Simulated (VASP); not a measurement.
# LuGa3Au (I4mm) in VASP: single point with PBE

Aim: the single point of LuGa3Au with PBE.

Program: VASP 6.6.1. These are calculated values, not measurements. Logs are shortened: lines on timing, memory, paths and dates and some standing lists are left out, and cuts for length are marked.

**1. The cell of the first run**

Symmetry: I4mm, No. 107, tetragonal system. Conventional cell: a = 4.123 Å, b = 4.123 Å, c = 10.503 Å, α = 90.00°, β = 90.00°, γ = 90.00°. Lu (site symmetry 4mm) has 13 Ga at 3.08 to 4.25 Å and 5 Au at 3.21 to 3.91 Å and 4 Lu at 4.12 Å within 4.3 Å. Within 3.3 Å of Au (site symmetry 4mm) lie 5 Ga at 2.34 to 2.43 Å and 4 Lu at 3.21 Å. Within 3.2 Å of Ga (site symmetry 2mm) lie 2 Au at 2.43 Å and 6 Ga at 2.62 to 2.92 Å. Within 3.1 Å of Ga (site symmetry 4mm) lie 1 Au at 2.34 Å and 4 Ga at 2.62 Å and 4 Lu at 3.08 Å.

**2. Single point, PBE**

INCAR reads:

```
PREC = Accurate
ENCUT = 600
EDIFF = 1E-6
ISMEAR = -1
SIGMA = 0.0549
LREAL = False
LASPH = True
NELM = 120
ALGO = Normal
ISIF = 2
LWAVE = False
LCHARG = False
GGA = PE
NBANDS = 46
GGA_COMPAT = False
```

KPOINTS reads:

```
regular mesh
0
Gamma
  9 9 9
```

POSCAR reads:

```
LuGa3Au
1.0
    0.0000000000      4.1229350000      0.0000000000
    4.1229350000      0.0000000000      0.0000000000
    2.0614670000      2.0614670000     -5.2514420000
Lu Au Ga
1 1 3
Direct
    0.1483000000      0.1483000000      0.7034000000
    0.5204700000      0.5204700000      0.9590600000
    0.8981300000      0.3981300000      0.2037400000
    0.3981300000      0.8981300000      0.2037400000
    0.7436200000      0.7436200000      0.5127600000
```

Potentials or basis: VASP PAW PBE potentials, release 64 (Lu, Au, Ga_d).

The run is started by

```bash
cat potpaw_PBE.64/Lu/POTCAR potpaw_PBE.64/Au/POTCAR potpaw_PBE.64/Ga_d/POTCAR > POTCAR
mpirun -np 1 vasp_std > vasp.out
```

OUTCAR:

```text
PREC = Accurate
   ENCUT = 600
   EDIFF = 1E-6
   ISMEAR = -1
   LREAL = False
   LASPH = True
   NELM = 120
   ISIF = 2
   GGA = PE

 ion  position               nearest neighbor table
   1  0.148  0.148  0.703-   5 3.08   5 3.08   5 3.08   5 3.08   2 3.21   2 3.21   2 3.21   2 3.21
                             3 3.34   4 3.34   3 3.34   4 3.34   4 3.34   3 3.34   3 3.34   4 3.34
   2  0.520  0.520  0.959-   5 2.34   4 2.43   3 2.43   4 2.43   3 2.43   1 3.21   1 3.21   1 3.21
                             1 3.21
   3  0.898  0.398  0.204-   2 2.43   2 2.43   5 2.62   5 2.62   4 2.92   4 2.92   4 2.92   4 2.92
                             1 3.34   1 3.34   1 3.34   1 3.34
   4  0.398  0.898  0.204-   2 2.43   2 2.43   5 2.62   5 2.62   3 2.92   3 2.92   3 2.92   3 2.92
                             1 3.34   1 3.34   1 3.34   1 3.34
   5  0.744  0.744  0.513-   2 2.34   3 2.62   4 2.62   3 2.62   4 2.62   1 3.08   1 3.08   1 3.08
                             1 3.08

  LATTYP: Found a body centered tetragonal cell.
 ALAT       =     4.1229350000
 C/A-ratio  =     2.5474289553

  Lattice vectors:

 A1 = (  -2.0614670000,   2.0614680000,   5.2514420000)
 A2 = (   2.0614680000,  -2.0614670000,   5.2514420000)
 A3 = (   2.0614670000,   2.0614670000,  -5.2514420000)

Analysis of symmetry for initial positions (statically):
=====================================================================
 Subroutine PRICEL returns:
 Original cell was already a primitive cell.

 Routine SETGRP: Setting up the symmetry group for a
 body centered tetragonal supercell.

 Subroutine GETGRP returns: Found  8 space group operations
 (whereof  8 operations were pure point group operations)
 out of a pool of 16 trial point group operations.

The static configuration has the point symmetry C_4v.

Analysis of symmetry for dynamics (positions and initial velocities):
=====================================================================
 Subroutine PRICEL returns:
 Original cell was already a primitive cell.

 Routine SETGRP: Setting up the symmetry group for a
 body centered tetragonal supercell.

 Subroutine GETGRP returns: Found  8 space group operations
 (whereof  8 operations were pure point group operations)
 out of a pool of 16 trial point group operations.

The dynamic configuration has the point symmetry C_4v.

 Subroutine INISYM returns: Found  8 space group operations
 (whereof  8 operations are pure point group operations),
 and found     1 'primitive' translations

----------------------------------------------------------------------------------------

                                     Primitive cell

  volume of cell :      89.2671

  direct lattice vectors                    reciprocal lattice vectors
     0.000000000  4.122935000  0.000000000     0.000000000  0.242545662  0.095211921
     4.122935000  0.000000000  0.000000000     0.242545662  0.000000000  0.095211921
     2.061467000  2.061467000 -5.251442000     0.000000000  0.000000000 -0.190423887

  length of vectors
     4.122935000  4.122935000  6.006407867     0.260564211  0.260564211  0.190423887

  position of ions in fractional coordinates (direct lattice)
     0.148300000  0.148300000  0.703400000
     0.520470000  0.520470000  0.959060000
     0.898130000  0.398130000  0.203740000
     0.398130000  0.898130000  0.203740000
     0.743620000  0.743620000  0.512760000

  ion indices of the primitive-cell ions
   primitive index   ion index
                 1           1
                 2           2
                 3           3
                 4           4
                 5           5

----------------------------------------------------------------------------------------

 KPOINTS: regular mesh

Automatic generation of k-mesh.
 Grid dimensions read from file:
 generate k-points for:    9    9    9

 Generating k-lattice:

  Cartesian coordinates                     Fractional coordinates (reciprocal lattice)
     0.000000000  0.026949518  0.010579102     0.111111111  0.000000000  0.000000000
     0.026949518  0.000000000  0.010579102     0.000000000  0.111111111  0.000000000
     0.000000000  0.000000000 -0.021158210     0.000000000  0.000000000  0.111111111

  Length of vectors
     0.028951579  0.028951579  0.021158210

  Shift w.r.t. Gamma in fractional coordinates (k-lattice)
     0.000000000  0.000000000  0.000000000

 Subroutine IBZKPT returns following result:
 ===========================================

 Found     75 irreducible k-points:

 Following reciprocal coordinates:
            Coordinates               Weight
  0.000000  0.000000  0.000000      1.000000
  0.111111  0.000000  0.000000      8.000000
  0.222222  0.000000  0.000000      8.000000
  0.333333  0.000000  0.000000      8.000000
  0.444444  0.000000  0.000000      8.000000
  0.111111  0.111111  0.000000      8.000000
[... 16 lines left out ...]
 -0.333333  0.333333  0.000000      4.000000
  0.444444  0.444444  0.000000      8.000000
 [... further k-points ...]
   k-points           NKPTS =     75   k-points in BZ     NKDIM =     75   number of bands    NBANDS=     46
   number of dos      NEDOS =    301   number of ions     NIONS =      5
   total plane-waves  NPLWV =  62208
   dimension x,y,z NGX =    36 NGY =   36 NGZ =   48
   dimension x,y,z NGXF=    72 NGYF=   72 NGZF=   96
   ions per type =               1   1   3
   NGX,Y,Z   is equivalent  to a cutoff of  14.52, 14.52, 13.29 a.u.
   NGXF,Y,Z  is equivalent  to a cutoff of  29.03, 29.03, 26.57 a.u.
 SYSTEM =  unknown system
   PREC   = accura    normal or accurate (medium, high low for compatibility)
   ISTART =      0    job   : 0-new  1-cont  2-samecut
   ICHARG =      2    charge: 1-file 2-atom 10-const
   ISPIN  =      1    spin polarized calculation?
   LNONCOLLINEAR =      F non collinear calculations
   LSORBIT =      F    spin-orbit coupling
   LASPH  =      T    aspherical Exc in radial PAW
   ENCUT  =  600.0 eV  44.10 Ry    6.64 a.u.   8.23  8.23 12.00*2*pi/ulx,y,z
   NELM   =    120;   NELMIN=  2; NELMDL= -5     # of ELM steps
   EDIFF  = 0.1E-05   stopping-criterion for ELM
   LREAL  =      F    real-space projection
   EDIFFG = 0.1E-04   stopping-criterion for IOM
   NSW    =      0    number of steps for IOM
   IBRION =     -1    ionic relax: 0-MD 1-quasi-New 2-CG
   NFREE  =      0    steps in history (QN), initial steepest desc. (CG)
   ISIF   =      2    stress and relaxation
   ISYM   =      2    0-nonsym 1-usesym 2-fastsym
   POTIM  = 0.5000    time-step for ionic-motion
   TEBEG  =    0.0;   TEEND  =   0.0 temperature during run
   PSTRESS=    0.0 pullay stress
   NELECT =      75.0000    total number of electrons
   NUPDOWN=      -1.0000    fix difference up-down
   EMIN   =  10.00;   EMAX   =-10.00  energy-range for DOS
   EFERMI =   0.00;   METHOD = LEGACY
   ISMEAR =    -1;   SIGMA  =   0.05  broadening in eV -4-tet -1-fermi 0-gaus
   EFERMI_NEDOS =   21; number of points for ismear=-14 and -15
   IALGO  =     38    algorithm
   IMIX   =      4    mixing-type and parameters
     AMIX     =   0.40;   BMIX     =  1.00
     AMIX_MAG =   1.60;   BMIX_MAG =  1.00
  volume/ion in A,a.u.               =      17.85       120.48
  Fermi-wavevector in a.u.,A,eV,Ry     =   1.544773  2.919198 32.467914  2.386324
  Thomas-Fermi vector in A             =   2.650246
   LORBIT       =      0    0 simple, 1 ext, 2 COOP (PROOUT), +10 PAW based schemes
   GGA     = PE    functional components
   LHFCALC =     F    Hartree Fock is set to
   AEXX    =    0.0000 exact exchange contribution
   IVDW    =     0    specifies the selected vdW correction
   LEPSILON=     F    determine dielectric tensor
   LRPA    =     F    only Hartree local field effects (RPA)
 non-spin polarized calculation
  energy-cutoff  :      600.00
  volume of cell :       89.27
 maximum number of plane-waves:      3001
 NGX is ok and might be reduce to    36

 number of electron      75.0000000 magnetization

 Free energy of the ion-electron system (eV)
  ---------------------------------------------------
  ext. energy  EPLUGINS =         0.00000000
  ---------------------------------------------------
  free energy    TOTEN  =       -18.14614120 eV

  energy without entropy =      -18.13336461  energy(sigma->0) =      -18.13975290

 E-fermi :   6.9496     XC(G=0): -11.8852

 val. band max:        6.9431109377   @ k =  -0.1111  -0.4444   0.1111
 cond. band min:       6.9647174025   @ k =  -0.2222   0.0000   0.3333
 fundamental gap:      0.0216064647
 Fermi energy:         6.9495791693

 k-point     1 :       0.0000    0.0000    0.0000
  band No.  band energies     occupation
      1     -49.9757      2.00000
      2     -20.7096      2.00000
      3     -20.5842      2.00000
      4     -20.5842      2.00000
      5      -8.5424      2.00000
      6      -8.5045      2.00000
[... 38 lines left out ...]
     45      11.2058      0.00000
     46      12.0022      0.00000

 k-point     2 :       0.1111    0.0000    0.0000
  band No.  band energies     occupation
      1     -49.9756      2.00000
      2     -20.7090      2.00000
      3     -20.5897      2.00000
      4     -20.5838      2.00000
      5      -8.5309      2.00000
      6      -8.4982      2.00000
[... 38 lines left out ...]
     45      11.3904      0.00000
     46      12.5063      0.00000

 k-point     3 :       0.2222    0.0000    0.0000
  band No.  band energies     occupation
      1     -49.9754      2.00000
      2     -20.7076      2.00000
      3     -20.6037      2.00000
      4     -20.5829      2.00000
      5      -8.4977      2.00000
      6      -8.4795      2.00000
[... 1018 lines left out ...]
     45      12.6291      0.00000
     46      13.3155      0.00000

 k-point    24 :       0.4444    0.4444    0.0000
  band No.  band energies     occupation
      1     -49.9743      2.00000
      2     -20.7014      2.00000
      3     -20.6231      2.00000
      4     -20.6229      2.00000
      5      -8.4347      2.00000
      6      -8.4338      2.00000
[... 38 lines left out ...]
     45      12.5664      0.00000
     46      13.2296      0.00000

 [... further k-points ...]

------------------------ aborting loop because EDIFF is reached ----------------------------------------

  FORCE on cell =-STRESS in cart. coord.  units (eV):
  Direction    XX          YY          ZZ          XY          YZ          ZX
  --------------------------------------------------------------------------------------
  -------------------------------------------------------------------------------------
  Total        5.5234604      5.5234604      8.3549423      0.0000000      0.0000008      0.0000008
  in kB       99.1357453     99.1357453    149.9555312      0.0000000      0.0000143      0.0000143
  external PRESSURE =     116.0756739 kB  Pullay stress =       0.0000000 kB

 VOLUME and BASIS-vectors are now :
 -----------------------------------------------------------------------------
  energy-cutoff  :      600.00
  volume of cell :       89.27
      direct lattice vectors                 reciprocal lattice vectors
     0.000000000  4.122935000  0.000000000     0.000000000  0.242545662  0.095211921
     4.122935000  0.000000000  0.000000000     0.242545662  0.000000000  0.095211921
     2.061467000  2.061467000 -5.251442000     0.000000000  0.000000000 -0.190423887

 POSITION                                       TOTAL-FORCE (eV/Angst)
 -----------------------------------------------------------------------------------
      2.06147      2.06147     -3.69386         0.000000      0.000000      0.522306
      4.12293      4.12293     -5.03645         0.000000      0.000000      0.816857
      2.06147      4.12293     -1.06993        -0.000000     -0.000000     -1.331475
      4.12293      2.06147     -1.06993        -0.000000     -0.000000     -1.331475
      4.12293      4.12293     -2.69273         0.000000      0.000000      1.323786
 -----------------------------------------------------------------------------------
    total drift:                               -0.000009     -0.000009      0.000435

  FREE ENERGIE OF THE ION-ELECTRON SYSTEM (eV)
  ---------------------------------------------------
  free  energy   TOTEN  =       -18.1461411985 eV

  energy  without entropy=      -18.1333646072  energy(sigma->0) =      -18.13975290
```

It took 5.1 min on 1 thread of Intel Xeon 8481C, shared host; peak memory 0.51 GiB.

What came out:

* Free energy: -18.1461 eV
* Pressure: 11.6 GPa
* Largest force: 1.331 eV/Å
* Band gap on the k mesh: zero (an odd number of electrons rules out a gap without spin polarisation)

Forces in eV/Å, atoms in the order of the input:
```
Lu   0.000  0.000  0.522
Au   0.000  0.000  0.817
Ga   0.000  0.000 -1.331
Ga   0.000  0.000 -1.331
Ga   0.000  0.000  1.324
```

Levels at points of the mesh, in eV from the Fermi level:
```csv
k point,band 33,band 34,band 35,band 36,band 37,band 38,band 39,band 40,band 41,band 42
"(0.00, 0.00, 0.00)",-4.99,-4.17,-1.63,-1.63,-1.54,1.05,1.50,1.50,1.79,3.03
```

Caveat: the stress differs along the axes, from 10 to 15 GPa; spin-orbit coupling is left out, which moves the levels of the heavy elements; forces of over 1 eV/Å act on the atoms, so gaps and moduli don't describe the material at rest.

The gap in the log of VASP goes by the Fermi energy; the results here count the filled bands.